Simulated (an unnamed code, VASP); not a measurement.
# Si in VASP and in the unnamed code

File POSCAR:

```
Si
1.0
    0.0000000000      2.7247216508      2.6896621260
    2.7247216508      0.0000000000      2.6896621260
    2.7247216508      2.7247216508      0.0000000000
Si
2
Direct
    0.0000000000      0.0000000000      0.0000000000
    0.2500000000      0.2500000000      0.2500000000
```

File INCAR.step1:

```
  PREC = Accurate
  ENCUT = 400
  EDIFF = 1E-5
  ISMEAR = 0
  SIGMA = 0.01
  LREAL = False
  LASPH = True
  NELM = 120
  ALGO = Normal
  ISIF = 2
  LWAVE = True
  LCHARG = False
  NBANDS = 11
  GGA = PE
  GGA_COMPAT = False
```

File INCAR.step2:

```
  PREC = Accurate
  ENCUT = 400
  EDIFF = 1E-6
  ISMEAR = 0
  SIGMA = 0.01
  LREAL = False
  LASPH = True
  NELM = 120
  ALGO = Normal
  ISIF = 2
  LWAVE = False
  LCHARG = False
  GGA = PE
  LHFCALC = True
  HFSCREEN = 0.2079
  PRECFOCK = Normal
  NBANDS = 11
  ISTART = 1
  GGA_COMPAT = False
```

Contents of KPOINTS:

```
Automatic mesh
0
Gamma
  6 6 6
```

Input for the unnamed code:

```yaml
crystal:
  lattice:
    - [0.0, 2.7247216508, 2.689662126]
    - [2.7247216508, 0.0, 2.689662126]
    - [2.7247216508, 2.7247216508, 0.0]
  atoms:
    - { symbol: Si, position: [0.0, 0.0, 0.0] }
    - { symbol: Si, position: [0.25, 0.25, 0.25] }
basis:
  ecutwfc: 420
kpoints:
  mp_grid: { grid: [6, 6, 6] }
  band_path:
    path:
      - [0.0, 0.0, 0.0]
      - [0.0, 0.0, 0.0]
      - [0.4214958871, 0.4214958871, 0.0]
      - [0.0, 0.4233541204, 0.4233541204]
      - [0.5, 0.5, 0.5]
      - [0.0, 0.0, 0.5]
      - [0.0051368763, 0.0051368763, 0.0]
      - [-0.0051368763, -0.0051368763, 0.0]
      - [0.0051368763, 0.0051368763, 0.0]
      - [-0.0051368763, -0.0051368763, 0.0]
    npoints: 1
hamiltonian:
  xc: hse06
scf:
  occupations: { method: fixed }
  n_extra_bands: 5
output:
  eigenvalues: true
```

Alike in both runs: task single point; functional HSE06; k mesh 6 × 6 × 6; no spin polarisation.

```csv
,VASP,unnamed code
version,VASP 6.6.1,unnamed code
potentials or method,"VASP PAW PBE potentials, release 64 (Si)","scalar-relativistic, plane waves, PAW"
plane-wave cutoff (eV),400,420
occupations,"gaussian, width 0.01 eV",fixed
valence electrons in the cell,8,8
```

|  | VASP | unnamed code | unnamed code less VASP |
| --- | --- | --- | --- |
| gap on the k mesh at the Fermi level (eV) | 1.15 | 1.14 | -0.013 |
| least direct gap on the mesh (eV) | 3.23 | 3.22 | -0.010 |

Run times:

- unnamed code: 21 s of wall time on 4 threads of an AMD EPYC 7R43 (Zen 3), started by `dft run input.yaml --threads 4 --pin off --max-ram 8192MiB --backend cpu --events-out ev --progress --plain --runs-dir out`.

Each time is that of a single run on a host shared with other jobs, which can slow it. A run may also have computed things that aren't shown. The unnamed code was a development build.
